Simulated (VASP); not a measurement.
# C (Cmmm) in VASP: further runs, part 2 of 2

VASP 6.6.1. The steps go on from the part before.

## 3. Single point, PBE+D3(BJ) (atoms displaced along a vibrational mode, the cell strained)

The input, INCAR:

```
SYSTEM = C
ALGO     = Normal         ! electronic algorithm
EDIFF    = 1E-7           ! SCF threshold, eV
ENCUT    = 520            ! plane-wave cutoff, eV
GGA      = PE             ! functional
ISIF     = 2              ! what is computed and relaxed
ISMEAR   = 0              ! smearing method
IVDW     = 12             ! dispersion correction
LASPH    = .TRUE.         ! aspherical terms in the spheres
LCHARG   = .TRUE.         ! write CHGCAR
LELF     = .TRUE.         ! ELF
LREAL    = .FALSE.        ! projectors in reciprocal space
LVHAR    = .TRUE.       
LWAVE    = .FALSE.        ! write WAVECAR
NBANDS   = 11             ! bands
NELM     = 80             ! most SCF steps
PREC     = Accurate       ! precision mode
SIGMA    = 0.15           ! smearing width, eV
```

The input, KPOINTS:

```
k-points
0
G
  21 21 12
  0 0 0
```

The input, POSCAR:

```
C
1.0
    2.4235002309      0.0000000000      0.0000000000
   -1.2117501155      2.0988127660      0.0000000000
    0.0000000000      0.0000000000      3.5123178780
C
2
Direct
    0.3239632741      0.6479265481      0.0000000000
    0.6760367259      0.3520734519      0.0000000000
```

Potentials or basis: VASP PAW PBE potentials, release 64 (C).

On the command line:

```
cat potpaw_PBE.64/C/POTCAR > POTCAR
mpirun -np 1 vasp_std > vasp.out
```

OUTCAR:

```text
SYSTEM = C
   EDIFF = 1E-7
   ENCUT = 520
   GGA = PE
   ISIF = 2
   ISMEAR = 0
   IVDW = 12
   LASPH = .TRUE.
   LREAL = .FALSE.
   NELM = 80
   PREC = Accurate
 IVDW          = 12

 ion  position               nearest neighbor table
   1  0.324  0.648  0.000-   2 1.36   2 1.36   2 1.48
   2  0.676  0.352  0.000-   1 1.36   1 1.36   1 1.48

  LATTYP: Found a hexagonal cell.
 ALAT       =     2.4235002309
 C/A-ratio  =     1.4492748271

  Lattice vectors:

 A1 = (   2.4235002309,   0.0000000000,   0.0000000000)
 A2 = (  -1.2117501155,   2.0988127660,   0.0000000000)
 A3 = (   0.0000000000,   0.0000000000,   3.5123178780)

Analysis of symmetry for initial positions (statically):
=====================================================================
 Subroutine PRICEL returns:
 Original cell was already a primitive cell.

 Routine SETGRP: Setting up the symmetry group for a
 hexagonal supercell.

 Subroutine GETGRP returns: Found  8 space group operations
 (whereof  8 operations were pure point group operations)
 out of a pool of 24 trial point group operations.

The static configuration has the point symmetry D_2h.

Analysis of symmetry for dynamics (positions and initial velocities):
=====================================================================
 Subroutine PRICEL returns:
 Original cell was already a primitive cell.

 Routine SETGRP: Setting up the symmetry group for a
 hexagonal supercell.

 Subroutine GETGRP returns: Found  8 space group operations
 (whereof  8 operations were pure point group operations)
 out of a pool of 24 trial point group operations.

The dynamic configuration has the point symmetry D_2h.

 Subroutine INISYM returns: Found  8 space group operations
 (whereof  8 operations are pure point group operations),
 and found     1 'primitive' translations

----------------------------------------------------------------------------------------

                                     Primitive cell

  volume of cell :      17.8653

  direct lattice vectors                    reciprocal lattice vectors
[... 116 lines left out ...]
   LEPSILON=     F    determine dielectric tensor
   LRPA    =     F    only Hartree local field effects (RPA)
 non-spin polarized calculation
 Gauss-broadening in eV      SIGMA  =   0.15
  energy-cutoff  :      520.00
  volume of cell :       17.87
 maximum number of plane-waves:       494
 NGX is ok and might be reduce to    18

 number of electron       8.0000000 magnetization

 Free energy of the ion-electron system (eV)
  ---------------------------------------------------
  ext. energy  EPLUGINS =         0.00000000
  ---------------------------------------------------
  free energy    TOTEN  =       -18.20083769 eV

  energy without entropy =      -18.20026253  energy(sigma->0) =      -18.20055011

 E-fermi :   4.5765     XC(G=0): -10.0878

 val. band max:        4.5748047412   @ k =   0.3333   0.3333   0.0000
 cond. band min:       4.6119917907   @ k =   0.3810   0.3333   0.0833
 fundamental gap:      0.0371870495
 Fermi energy:         4.5764955235

 k-point     1 :       0.0000    0.0000    0.0000
  band No.  band energies     occupation
      1     -15.4333      2.00000
      2      -2.5763      2.00000
      3       0.3858      2.00000
      4       2.8876      2.00000
      5       8.3535      0.00000
      6      11.6453      0.00000
      7      14.8565      0.00000
      8      16.8790      0.00000
      9      18.1910      0.00000
     10      27.4079      0.00000
     11      28.8214      0.00000
[... 309 lines left out ...]
 k-point    24 :       0.0952    0.0476    0.0000
  band No.  band energies     occupation
      1     -15.0450      2.00000
      2      -2.1266      2.00000
      3      -0.5529      2.00000
      4       1.5657      2.00000
      5       8.8247      0.00000
      6      12.4372      0.00000
      7      15.6245      0.00000
      8      15.8277      0.00000
      9      18.8243      0.00000
     10      27.9486      0.00000
     11      28.4658      0.00000

 [... further k-points ...]

------------------------ aborting loop because EDIFF is reached ----------------------------------------

 Edisp (eV)   -0.29497

 E8    (eV) :    -0.0830

  FORCE on cell =-STRESS in cart. coord.  units (eV):
  Direction    XX          YY          ZZ          XY          YZ          ZX
  --------------------------------------------------------------------------------------
  -------------------------------------------------------------------------------------
  Total       4.28372     1.89591     0.03053    -0.00000     0.00000     0.00000
  in kB     384.16772   170.02671     2.73782    -0.00000     0.00000     0.00000
  external pressure =      185.64 kB  Pullay stress =        0.00 kB

 VOLUME and BASIS-vectors are now :
 -----------------------------------------------------------------------------
  energy-cutoff  :      520.00
  volume of cell :       17.87
      direct lattice vectors                 reciprocal lattice vectors
     2.423500231  0.000000000  0.000000000     0.412626328  0.238229921  0.000000000
    -1.211750115  2.098812766  0.000000000     0.000000000  0.476459843  0.000000000
     0.000000000  0.000000000  3.512317878     0.000000000  0.000000000  0.284712271

 POSITION                                       TOTAL-FORCE (eV/Angst)
 -----------------------------------------------------------------------------------
      0.00000      1.35988      0.00000        -0.000000      4.304745      0.000000
      1.21175      0.73894      0.00000         0.000000     -4.304745     -0.000000
 -----------------------------------------------------------------------------------
    total drift:                               -0.000000      0.000000     -0.000000

  FREE ENERGIE OF THE ION-ELECTRON SYSTEM (eV)
  ---------------------------------------------------
  free  energy   TOTEN  =       -18.4958097531 eV

  energy  without entropy=      -18.4952345920  energy(sigma->0) =      -18.49552217
```

Wall time 70 s (1 thread of Intel Xeon Platinum 8559C (Emerald Rapids), shared host); peak memory 0.24 GiB.

What came out:

```yaml
Free_energy: -18.4958 eV
Pressure: 18.6 GPa
Largest_force: 4.305 eV/Å
Band_gap_on_the_k_mesh: zero (bands 4 and 5 overlap by 0.21 eV)
Dispersion_energy_per_atom: -0.147 eV
```

Forces in eV/Å, atoms in the order of the input:
```
C    0.000  4.305  0.000
C    0.000 -4.305  0.000
```

Stress tensor (GPa, compression positive):
```
38.42  0.00  0.00
 0.00 17.00  0.00
 0.00  0.00  0.27
```

Caveat: the cell differs from its parent crystal (atoms displaced along a vibrational mode, the cell strained); the stress differs along the axes, from 0 to 38 GPa; forces of over 1 eV/Å act on the atoms, so gaps and moduli don't describe the material at rest.

## 4. Single point, PBE+D3(BJ) (atoms displaced along a vibrational mode, the cell strained)

The input, INCAR:

```
SYSTEM = C
PREC     = Accurate       ! precision mode
ENCUT    = 520            ! plane-wave cutoff, eV
EDIFF    = 1E-6           ! SCF threshold, eV
ISMEAR   = 0              ! smearing method
SIGMA    = 0.15           ! smearing width, eV
LREAL    = .FALSE.        ! projectors in reciprocal space
LASPH    = .TRUE.         ! aspherical terms in the spheres
NELM     = 60             ! most SCF steps
ALGO     = Normal         ! electronic algorithm
ISIF     = 2              ! what is computed and relaxed
LWAVE    = .FALSE.        ! write WAVECAR
LCHARG   = .FALSE.        ! write CHGCAR
GGA      = PE             ! functional
IVDW     = 12             ! dispersion correction
NBANDS   = 11             ! bands
```

The input, KPOINTS:

```
regular mesh
0
G
  21 21 12
  0 0 0
```

The input, POSCAR:

```
C
1.0
    2.4235002309      0.0000000000      0.0000000000
   -1.2117501155      2.0988127660      0.0000000000
    0.0000000000      0.0000000000      3.5123178780
C
2
Direct
    0.3427033926      0.6854067852      0.0000000000
    0.6572966074      0.3145932148      0.0000000000
```

Potentials or basis: VASP PAW PBE potentials, release 64 (C).

On the command line:

```
cat potpaw_PBE.64/C/POTCAR > POTCAR
mpirun -np 1 vasp_std > vasp.out
```

OUTCAR:

```text
SYSTEM = C
   PREC = Accurate
   ENCUT = 520
   EDIFF = 1E-6
   ISMEAR = 0
   LREAL = .FALSE.
   LASPH = .TRUE.
   NELM = 60
   ISIF = 2
   GGA = PE
   IVDW = 12
 IVDW          = 12

 ion  position               nearest neighbor table
   1  0.343  0.685  0.000-   2 1.32   2 1.44   2 1.44
   2  0.657  0.315  0.000-   1 1.32   1 1.44   1 1.44

  LATTYP: Found a hexagonal cell.
 ALAT       =     2.4235002309
 C/A-ratio  =     1.4492748271

  Lattice vectors:

 A1 = (   2.4235002309,   0.0000000000,   0.0000000000)
 A2 = (  -1.2117501155,   2.0988127660,   0.0000000000)
 A3 = (   0.0000000000,   0.0000000000,   3.5123178780)

Analysis of symmetry for initial positions (statically):
=====================================================================
 Subroutine PRICEL returns:
 Original cell was already a primitive cell.

 Routine SETGRP: Setting up the symmetry group for a
 hexagonal supercell.

 Subroutine GETGRP returns: Found  8 space group operations
 (whereof  8 operations were pure point group operations)
 out of a pool of 24 trial point group operations.

[... 173 lines left out ...]
      2      -2.5779      2.00000
      3       0.4242      2.00000
      4       2.8554      2.00000
      5       8.3521      0.00000
      6      11.6677      0.00000
      7      14.7463      0.00000
      8      16.8893      0.00000
      9      18.2614      0.00000
     10      27.4200      0.00000
     11      28.7873      0.00000
[... 309 lines left out ...]
 k-point    24 :       0.0952    0.0476    0.0000
  band No.  band energies     occupation
      1     -15.0467      2.00000
      2      -2.1248      2.00000
      3      -0.5618      2.00000
      4       1.5807      2.00000
      5       8.8321      0.00000
      6      12.6307      0.00000
      7      15.4932      0.00000
      8      15.5967      0.00000
      9      18.9148      0.00000
     10      28.1219      0.00000
     11      28.4828      0.00000

 [... further k-points ...]

------------------------ aborting loop because EDIFF is reached ----------------------------------------

 Edisp (eV)   -0.29494

 E8    (eV) :    -0.0830

  FORCE on cell =-STRESS in cart. coord.  units (eV):
  Direction    XX          YY          ZZ          XY          YZ          ZX
  --------------------------------------------------------------------------------------
  -------------------------------------------------------------------------------------
  Total       1.80831     4.55577     0.03034    -0.00000     0.00000     0.00000
  in kB     162.17076   408.56563     2.72133    -0.00000     0.00000     0.00000
  external pressure =      191.15 kB  Pullay stress =        0.00 kB

 VOLUME and BASIS-vectors are now :
 -----------------------------------------------------------------------------
  energy-cutoff  :      520.00
  volume of cell :       17.87
      direct lattice vectors                 reciprocal lattice vectors
     2.423500231  0.000000000  0.000000000     0.412626328  0.238229921  0.000000000
    -1.211750115  2.098812766  0.000000000     0.000000000  0.476459843  0.000000000
     0.000000000  0.000000000  3.512317878     0.000000000  0.000000000  0.284712271

 POSITION                                       TOTAL-FORCE (eV/Angst)
 -----------------------------------------------------------------------------------
     -0.00000      1.43854      0.00000         0.000000     -5.267233      0.000000
      1.21175      0.66027      0.00000        -0.000000      5.267233      0.000000
 -----------------------------------------------------------------------------------
    total drift:                                0.000000     -0.000000      0.000000

  FREE ENERGIE OF THE ION-ELECTRON SYSTEM (eV)
  ---------------------------------------------------
  free  energy   TOTEN  =       -18.4706162017 eV

  energy  without entropy=      -18.4699341987  energy(sigma->0) =      -18.47027520
```

OSZICAR:

```text
N       E                     dE             d eps       ncg     rms          rms(c)
DAV:   1     0.596986625641E+01    0.59699E+01   -0.44617E+03 19243   0.659E+02
DAV:   2    -0.190574158016E+02   -0.25027E+02   -0.23704E+02 24690   0.132E+02
DAV:   3    -0.196326551755E+02   -0.57524E+00   -0.57406E+00 23928   0.166E+01
DAV:   4    -0.196347424434E+02   -0.20873E-02   -0.20871E-02 21590   0.120E+00
DAV:   5    -0.196347509554E+02   -0.85120E-05   -0.85121E-05 23546   0.704E-02    0.686E+00
DAV:   6    -0.185232017849E+02    0.11115E+01   -0.88344E-01 21329   0.578E+00    0.398E+00
DAV:   7    -0.181705190978E+02    0.35268E+00   -0.10345E+00 21771   0.624E+00    0.117E+00
DAV:   8    -0.181760792674E+02   -0.55602E-02   -0.28952E-02 20579   0.111E+00    0.154E-01
DAV:   9    -0.181755663127E+02    0.51295E-03   -0.11580E-03 22126   0.221E-01    0.667E-02
DAV:  10    -0.181756683546E+02   -0.10204E-03   -0.18377E-04 20450   0.970E-02    0.277E-02
DAV:  11    -0.181756792280E+02   -0.10873E-04   -0.14074E-05 21782   0.249E-02    0.308E-03
DAV:  12    -0.181756796976E+02   -0.46956E-06   -0.15594E-06 20990   0.902E-03
   1 F= -.18470616E+02 E0= -.18470275E+02  d E =-.682003E-03
```

Wall time 71 s (1 thread of Intel Xeon Platinum 8559C (Emerald Rapids), shared host); peak memory 0.24 GiB.

What came out:

| Item | Value |
| --- | --- |
| Free energy | -18.4706 eV |
| Pressure | 19.1 GPa |
| Largest force | 5.267 eV/Å |
| Band gap on the k mesh | zero (bands 4 and 5 overlap by 0.16 eV) |
| Dispersion energy per atom | -0.147 eV |

Forces on the atoms (eV/Å):
```
C    0.000 -5.267  0.000
C    0.000  5.267  0.000
```

Stress tensor (GPa, compression positive):
```
16.22  0.00  0.00
 0.00 40.86  0.00
 0.00  0.00  0.27
```

Caveat: the cell differs from its parent crystal (atoms displaced along a vibrational mode, the cell strained); the stress differs along the axes, from 0 to 41 GPa; forces of over 1 eV/Å act on the atoms, so gaps and moduli don't describe the material at rest.

## 5. Summary

```csv
cell,gap on the mesh (eV),pressure (GPa),largest force (eV/Å)
"as given, atomic positions A",none,16.6,2.53
"as given, atomic positions B",none,18.6,4.30
"as given, atomic positions C",none,19.1,5.27
```

Alike in all rows: task single point; level PBE+D3(BJ); potentials or basis VASP PAW PBE potentials, release 64 (C); no spin polarisation; k mesh 21 × 21 × 12; cutoff (eV) 520; smearing gaussian 0.15 eV.

Caveats: forces of over 1 eV/Å act on the atoms, so gaps and moduli don't describe the material at rest; the stress differs along the axes, from 0 to 31 GPa (at least some runs); the stress differs along the axes, from 0 to 38 GPa (at least some runs); the stress differs along the axes, from 0 to 41 GPa (at least some runs).

Absolute energies hang on the potentials; compare differences alone.

The gap in the log of VASP goes by the Fermi energy; the results here count the filled bands.